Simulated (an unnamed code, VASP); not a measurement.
## LiH in VASP and in the unnamed code

```
CELL_PARAMETERS angstrom
0.00000 2.00299 2.00299
1.97295 0.00000 2.00299
1.97295 2.00299 0.00000
ATOMIC_POSITIONS crystal
Li 0.00000 0.00000 0.00000
H 0.50000 0.50000 0.50000
```

Change from the starting cell: uniaxial_x strain -1.5%.

Alike in both runs: task single point; functional HSE06; k mesh 8 × 8 × 8; no spin polarisation.

|  | VASP | unnamed code |
| --- | --- | --- |
| version | VASP 6.6.1 | unnamed code |
| potentials or method | VASP PAW PBE potentials, release 64 (Li_sv, H) | plane waves, PAW |
| plane-wave cutoff (eV) | 520 | 420 |
| occupations | gaussian, width 0.01 eV | fixed |
| valence electrons in the cell | 4 | 4 |

```tsv
	VASP	unnamed code	unnamed code less VASP
gap on the k mesh at the Fermi level (eV)	3.80	3.81	+0.002
```

The unnamed code's warnings: stress exchange threshold loose, stress scf threshold loose.

Noted on VASP's run: the cutoff is under 1.25 times that of the potentials, so the pressure is a little rough.

Run times:

|  | VASP | unnamed code |
| --- | --- | --- |
| wall time | not given | 9.8 s |
| run on | 1 core | 4 threads |
| processor | Intel Xeon Platinum 8259CL (Skylake/Cascade Lake) | Arm Neoverse V1 |
| launch command | `mpirun -np 1 vasp_std > vasp.out` | `dft run input.yaml --threads 4 --pin off --max-ram 4608MiB --backend cpu --events-out ev --progress --plain --runs-dir out` |

Each time is that of a single run on a shared host, so it is rough. A time includes anything else that the run computed. The unnamed code was a development build. These times show the scale of the cost.
